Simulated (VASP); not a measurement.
# B (C2/m) in VASP: relaxation of cell and atoms with PBE

Aim: the relaxation of cell and atoms of B with PBE.

Program: VASP 6.6.1. These are calculated values, not measurements. Logs are shortened: lines on timing, memory, paths and dates and some standing lists are left out, and cuts for length are marked.

### 1 The cell of the first run

Symmetry: C2/m, No. 12, monoclinic system. Conventional cell: a = 3.564 Å, b = 4.617 Å, c = 5.269 Å, α = 90.00°, β = 96.76°, γ = 90.00°. Within 2.2 Å of B (site symmetry m) lie 5 B at 1.68 to 1.83 Å. B (site symmetry 1) has 7 B at 1.71 to 1.96 Å within 2.3 Å.

### 2 Relaxation of cell and atoms, PBE

INCAR reads:

```
SYSTEM = B
PREC = Accurate
ENCUT = 600
EDIFF = 1E-6
ISMEAR = 0
SIGMA = 0.1
LREAL = .False.
LASPH = .True.
NELM = 60
ALGO = Normal
ISIF = 3
LWAVE = .False.
LCHARG = .False.
GGA = PE
IBRION = 2
NSW = 100
EDIFFG = -0.01
```

KPOINTS reads:

```
Automatic mesh
0
Gamma
  14 14 8
  0 0 0
```

POSCAR reads:

```
B
1.0
    1.7821287705     -2.3084336147      0.0000000000
    1.7821287705      2.3084336147      0.0000000000
   -0.6202843507      0.0000000000      5.2324196959
B
6
Direct
    0.9666749754      0.9666749754      0.8391809686
    0.5639060280      0.1638738744      0.3452250206
    0.4360939720      0.8361261256      0.6547749794
    0.1638738744      0.5639060280      0.3452250206
    0.0333250246      0.0333250246      0.1608190314
    0.8361261256      0.4360939720      0.6547749794
```

Potentials or basis: VASP PAW PBE potentials, release 64 (B).

The run is started by

```
$ cat potpaw_PBE.64/B/POTCAR > POTCAR
$ mpirun -np 1 vasp_std > vasp.out
```

OUTCAR:

```text
SYSTEM = B
   PREC = Accurate
   ENCUT = 600
   EDIFF = 1E-6
   ISMEAR = 0
   LREAL = .False.
   LASPH = .True.
   NELM = 60
   ISIF = 3
   GGA = PE
   IBRION = 2
   NSW = 100
   EDIFFG = -0.01

 ion  position               nearest neighbor table
   1  0.967  0.967  0.839-   5 1.68   6 1.71   3 1.71   3 1.83   6 1.83
   2  0.564  0.164  0.345-   5 1.71   6 1.80   5 1.83   4 1.84   4 1.84   4 1.85   3 1.96
   3  0.436  0.836  0.655-   1 1.71   4 1.80   1 1.83   6 1.84   6 1.84   6 1.85   2 1.96
   4  0.164  0.564  0.345-   5 1.71   3 1.80   5 1.83   2 1.84   2 1.84   2 1.85   6 1.96
   5  0.033  0.033  0.161-   1 1.68   4 1.71   2 1.71   2 1.83   4 1.83
   6  0.836  0.436  0.655-   1 1.71   2 1.80   1 1.83   3 1.84   3 1.84   3 1.85   4 1.96

  LATTYP: Found a base centered monoclinic cell.
 ALAT       =     3.5642575410
 B/A-ratio  =     1.2953236898
 C/A-ratio  =     1.4783044133
 COS(beta)  =    -0.1177220656

  Lattice vectors:

 A1 = (   1.7821287705,  -2.3084336147,   0.0000000000)
 A2 = (   1.7821287705,   2.3084336147,   0.0000000000)
 A3 = (  -0.6202843507,   0.0000000000,   5.2324196959)

Analysis of symmetry for initial positions (statically):
=====================================================================
 Subroutine PRICEL returns:
 Original cell was already a primitive cell.

 Routine SETGRP: Setting up the symmetry group for a
 base centered monoclinic supercell.

 Subroutine GETGRP returns: Found  4 space group operations
 (whereof  4 operations were pure point group operations)
 out of a pool of  4 trial point group operations.

The static configuration has the point symmetry C_2h.

Analysis of symmetry for dynamics (positions and initial velocities):
=====================================================================
 Subroutine PRICEL returns:
 Original cell was already a primitive cell.

 Routine SETGRP: Setting up the symmetry group for a
 base centered monoclinic supercell.

 Subroutine GETGRP returns: Found  4 space group operations
 (whereof  4 operations were pure point group operations)
 out of a pool of  4 trial point group operations.

The dynamic configuration has the point symmetry C_2h.

 Subroutine INISYM returns: Found  4 space group operations
 (whereof  4 operations are pure point group operations),
 and found     1 'primitive' translations

----------------------------------------------------------------------------------------

                                     Primitive cell

  volume of cell :      43.0516

  direct lattice vectors                    reciprocal lattice vectors
     1.782128770 -2.308433615  0.000000000     0.280563340 -0.216597089  0.033259765
     1.782128770  2.308433615  0.000000000     0.280563340  0.216597089  0.033259765
    -0.620284351  0.000000000  5.232419696     0.000000000  0.000000000  0.191116168

  length of vectors
     2.916307375  2.916307375  5.269057653     0.356000419  0.356000419  0.191116168

  position of ions in fractional coordinates (direct lattice)
     0.966674975  0.966674975  0.839180969
     0.563906028  0.163873874  0.345225021
     0.436093972  0.836126126  0.654774979
     0.163873874  0.563906028  0.345225021
     0.033325025  0.033325025  0.160819031
     0.836126126  0.436093972  0.654774979

  ion indices of the primitive-cell ions
   primitive index   ion index
                 1           1
                 2           2
                 3           3
                 4           4
                 5           5
                 6           6

----------------------------------------------------------------------------------------

 KPOINTS: Automatic mesh

Automatic generation of k-mesh.
 Grid dimensions read from file:
 generate k-points for:   14   14    8

 Generating k-lattice:

  Cartesian coordinates                     Fractional coordinates (reciprocal lattice)
     0.020040239 -0.015471221  0.002375697     0.071428571  0.000000000 -0.000000000
     0.020040239  0.015471221  0.002375697     0.000000000  0.071428571 -0.000000000
     0.000000000  0.000000000  0.023889521     0.000000000  0.000000000  0.125000000

  Length of vectors
     0.025428601  0.025428601  0.023889521

  Shift w.r.t. Gamma in fractional coordinates (k-lattice)
     0.000000000  0.000000000  0.000000000

 Subroutine IBZKPT returns following result:
 ===========================================

 Found    429 irreducible k-points:

 Following reciprocal coordinates:
            Coordinates               Weight
  0.000000  0.000000  0.000000      1.000000
  0.071429  0.000000  0.000000      4.000000
  0.142857 -0.000000 -0.000000      4.000000
  0.214286  0.000000 -0.000000      4.000000
  0.285714  0.000000 -0.000000      4.000000
  0.357143  0.000000 -0.000000      4.000000
[... 16 lines left out ...]
  0.214286  0.142857 -0.000000      4.000000
  0.285714  0.142857 -0.000000      4.000000
 [... further k-points ...]
   k-points           NKPTS =    429   k-points in BZ     NKDIM =    429   number of bands    NBANDS=     13
   number of dos      NEDOS =    301   number of ions     NIONS =      6
   total plane-waves  NPLWV =  24192
   dimension x,y,z NGX =    24 NGY =   24 NGZ =   42
   dimension x,y,z NGXF=    48 NGYF=   48 NGZF=   84
   ions per type =               6
   NGX,Y,Z   is equivalent  to a cutoff of  13.68, 13.68, 13.25 a.u.
   NGXF,Y,Z  is equivalent  to a cutoff of  27.36, 27.36, 26.50 a.u.
 SYSTEM =  B
   PREC   = accura    normal or accurate (medium, high low for compatibility)
   ISTART =      0    job   : 0-new  1-cont  2-samecut
   ICHARG =      2    charge: 1-file 2-atom 10-const
   ISPIN  =      1    spin polarized calculation?
   LNONCOLLINEAR =      F non collinear calculations
   LSORBIT =      F    spin-orbit coupling
   LASPH  =      T    aspherical Exc in radial PAW
   ENCUT  =  600.0 eV  44.10 Ry    6.64 a.u.   5.82  5.82 10.52*2*pi/ulx,y,z
   NELM   =     60;   NELMIN=  2; NELMDL= -5     # of ELM steps
   EDIFF  = 0.1E-05   stopping-criterion for ELM
   LREAL  =      F    real-space projection
   EDIFFG = -.1E-01   stopping-criterion for IOM
   NSW    =    100    number of steps for IOM
   IBRION =      2    ionic relax: 0-MD 1-quasi-New 2-CG
   NFREE  =      1    steps in history (QN), initial steepest desc. (CG)
   ISIF   =      3    stress and relaxation
   ISYM   =      2    0-nonsym 1-usesym 2-fastsym
   POTIM  = 0.5000    time-step for ionic-motion
   TEBEG  =    0.0;   TEEND  =   0.0 temperature during run
   PSTRESS=    0.0 pullay stress
   NELECT =      18.0000    total number of electrons
   NUPDOWN=      -1.0000    fix difference up-down
   EMIN   =  10.00;   EMAX   =-10.00  energy-range for DOS
   EFERMI =   0.00;   METHOD = LEGACY
   ISMEAR =     0;   SIGMA  =   0.10  broadening in eV -4-tet -1-fermi 0-gaus
   EFERMI_NEDOS =   21; number of points for ismear=-14 and -15
   IALGO  =     38    algorithm
   IMIX   =      4    mixing-type and parameters
     AMIX     =   0.40;   BMIX     =  1.00
     AMIX_MAG =   1.60;   BMIX_MAG =  1.00
  volume/ion in A,a.u.               =       7.18        48.42
  Fermi-wavevector in a.u.,A,eV,Ry     =   1.224154  2.313315 20.389045  1.498553
  Thomas-Fermi vector in A             =   2.359239
   LORBIT       =      0    0 simple, 1 ext, 2 COOP (PROOUT), +10 PAW based schemes
   GGA     = PE    functional components
   LHFCALC =     F    Hartree Fock is set to
   AEXX    =    0.0000 exact exchange contribution
   IVDW    =     0    specifies the selected vdW correction
   LEPSILON=     F    determine dielectric tensor
   LRPA    =     F    only Hartree local field effects (RPA)
 conjugate gradient relaxation of ions
 non-spin polarized calculation
 Gauss-broadening in eV      SIGMA  =   0.10
  energy-cutoff  :      600.00
  volume of cell :       43.05
 maximum number of plane-waves:      1454
   NGX = 11   NGY = 11   NGZ = 21

--------------------------------------- Ionic step        1  -------------------------------------------

 number of electron      18.0000000 magnetization

 Free energy of the ion-electron system (eV)
  ---------------------------------------------------
  ext. energy  EPLUGINS =         0.00000000
  ---------------------------------------------------
  free energy    TOTEN  =       -39.12018908 eV

  energy without entropy =      -39.11682382  energy(sigma->0) =      -39.11850645

------------------------ aborting loop because EDIFF is reached ----------------------------------------

  FORCE on cell =-STRESS in cart. coord.  units (eV):
  Direction    XX          YY          ZZ          XY          YZ          ZX
  --------------------------------------------------------------------------------------
  -------------------------------------------------------------------------------------
  Total       -0.4177893      0.3330981      0.0125049      0.0000000      0.0000000      0.0510982
  in kB      -15.5481537     12.3963480      0.4653733      0.0000000      0.0000000      1.9016346
  external PRESSURE =      -0.8954775 kB  Pullay stress =       0.0000000 kB
[... 101 lines left out ...]
  FREE ENERGIE OF THE ION-ELECTRON SYSTEM (eV)
  ---------------------------------------------------
  free  energy   TOTEN  =       -39.1219811179 eV

  energy  without entropy=      -39.1184867029  energy(sigma->0) =      -39.12023391

[... ionic steps 4 to 8 ...]

--------------------------------------- Ionic step        9  -------------------------------------------

 number of electron      18.0000000 magnetization

------------------------ aborting loop because EDIFF is reached ----------------------------------------
[... 75 lines left out ...]
--------------------------------------- Ionic step       11  -------------------------------------------

 number of electron      18.0000000 magnetization

 Free energy of the ion-electron system (eV)
  ---------------------------------------------------
  ext. energy  EPLUGINS =         0.00000000
  ---------------------------------------------------
  free energy    TOTEN  =       -39.12276109 eV

  energy without entropy =      -39.11914958  energy(sigma->0) =      -39.12095534

 E-fermi :   6.1934     XC(G=0): -11.6835

 val. band max:        6.1929455859   @ k =   0.3571   0.3571  -0.0000
 cond. band min:       6.1973347900   @ k =   0.5000   0.2143   0.3750
 fundamental gap:      0.0043892041
 Fermi energy:         6.1933909792

 k-point     1 :       0.0000    0.0000    0.0000
  band No.  band energies     occupation
      1     -10.0564      2.00000
      2      -5.8718      2.00000
      3      -3.5733      2.00000
      4       1.7564      2.00000
      5       1.9021      2.00000
      6       4.1061      2.00000
      7       4.2634      2.00000
      8       4.6783      2.00000
      9       8.8658      0.00000
     10       9.4158      0.00000
     11      10.6163      0.00000
     12      11.0431      0.00000
     13      11.3193      0.00000
[... 354 lines left out ...]
  band No.  band energies     occupation
      1      -8.2854      2.00000
      2      -4.6272      2.00000
      3      -3.0067      2.00000
      4      -1.7018      2.00000
      5       0.1246      2.00000
      6       0.6383      2.00000
      7       2.9458      2.00000
      8       3.4503      2.00000
      9       5.3381      2.00000
     10      10.1675      0.00000
     11      11.6065      0.00000
     12      12.0585      0.00000
     13      13.1049      0.00000

 [... further k-points ...]

------------------------ aborting loop because EDIFF is reached ----------------------------------------

  FORCE on cell =-STRESS in cart. coord.  units (eV):
  Direction    XX          YY          ZZ          XY          YZ          ZX
  --------------------------------------------------------------------------------------
  -------------------------------------------------------------------------------------
  Total        0.0110193      0.0011814      0.0140055      0.0000000      0.0000000      0.0161903
  in kB        0.4105795      0.0440181      0.5218429      0.0000000      0.0000000      0.6032512
  external PRESSURE =       0.3254802 kB  Pullay stress =       0.0000000 kB
[... 21 lines left out ...]
  FREE ENERGIE OF THE ION-ELECTRON SYSTEM (eV)
  ---------------------------------------------------
  free  energy   TOTEN  =       -39.1227610930 eV

  energy  without entropy=      -39.1191495789  energy(sigma->0) =      -39.12095534

 reached required accuracy - stopping structural energy minimisation
```

Wall time 10 min (1 thread of Intel Xeon Platinum 8488C (Sapphire Rapids), shared host); peak memory 0.33 GiB.

Results:

```yaml
Free_energy: -39.1228 eV
Relaxed_volume: 7.17 Å³/atom
Relaxed_cell: a = 2.920 Å, b = 2.920 Å, c = 5.264 Å, α = 93.94°, β = 93.94°, γ = 105.36°
Space_group_after_relaxing_to_0.1_Å: C2/m (No. 12)
Energy_gained_by_relaxing: 0.4 meV/atom
Ionic_steps: 11
Pressure_after_relaxing: 0.0 GPa
Largest_force_after_relaxing: 0.004 eV/Å
Band_gap_on_the_k_mesh: zero (bands 9 and 10 overlap by 5.01 eV)
```

Forces on the atoms (eV/Å):
```
B   -0.004  0.000  0.000
B    0.001  0.000  0.004
B   -0.001  0.000 -0.004
B    0.001  0.000  0.004
B    0.004  0.000  0.000
B   -0.001  0.000 -0.004
```

Stress tensor (GPa, compression positive):
```
0.04 0.00 0.06
0.00 0.00 0.00
0.06 0.00 0.05
```

The path:
| step | energy change (eV) | largest force (eV/Å) | pressure (GPa) | volume (Å³) |
| --- | --- | --- | --- | --- |
| 1 | 0.0000 | 0.0181 | -0.09 | 43.05 |
| 2 | -0.0016 | 0.0403 | 0.01 | 43.03 |
| 3 | -0.0018 | 0.0581 | 0.06 | 43.01 |
| 4 | -0.0023 | 0.0258 | -0.05 | 43.03 |
| 5 | -0.0023 | 0.0357 | -0.08 | 43.03 |
| 6 | -0.0025 | 0.0229 | 0.01 | 43.01 |
| 7 | -0.0025 | 0.0198 | 0.00 | 43.01 |
| 8 | -0.0025 | 0.0245 | 0.01 | 43.00 |
| 9 | -0.0025 | 0.0245 | 0.01 | 43.00 |
| 10 | -0.0026 | 0.0125 | 0.02 | 43.00 |
| 11 | -0.0026 | 0.0042 | 0.03 | 43.00 |

Final structure:
```
B
1.0
     1.77024   -2.32213    0.00338
     1.77024    2.32213    0.00338
    -0.60619    0.00000    5.22906
B
6
Direct
  0.96615 0.96615 0.83937
  0.56432 0.16624 0.34459
  0.43568 0.83376 0.65541
  0.16624 0.56432 0.34459
  0.03385 0.03385 0.16063
  0.83376 0.43568 0.65541
```

Levels at points of the mesh, in eV from the Fermi level:
```tsv
k point	band 7	band 8	band 9	band 10	band 11	band 12
(0.00, 0.00, 0.00)	-1.93	-1.52	2.67	3.22	4.42	4.85
(0.50, 0.00, 0.00)	-3.77	-2.04	0.62	2.77	2.81	5.67
(0.50, 0.50, 0.00)	-5.25	-3.93	-3.28	-2.29	2.52	3.44
(0.00, 0.00, 0.50)	-2.32	-1.10	2.11	3.33	3.58	5.13
(0.50, 0.00, 0.50)	-3.55	-2.73	-1.19	2.07	2.63	3.87
(0.50, 0.50, 0.50)	-3.88	-3.40	-3.22	-1.51	3.19	4.60
```
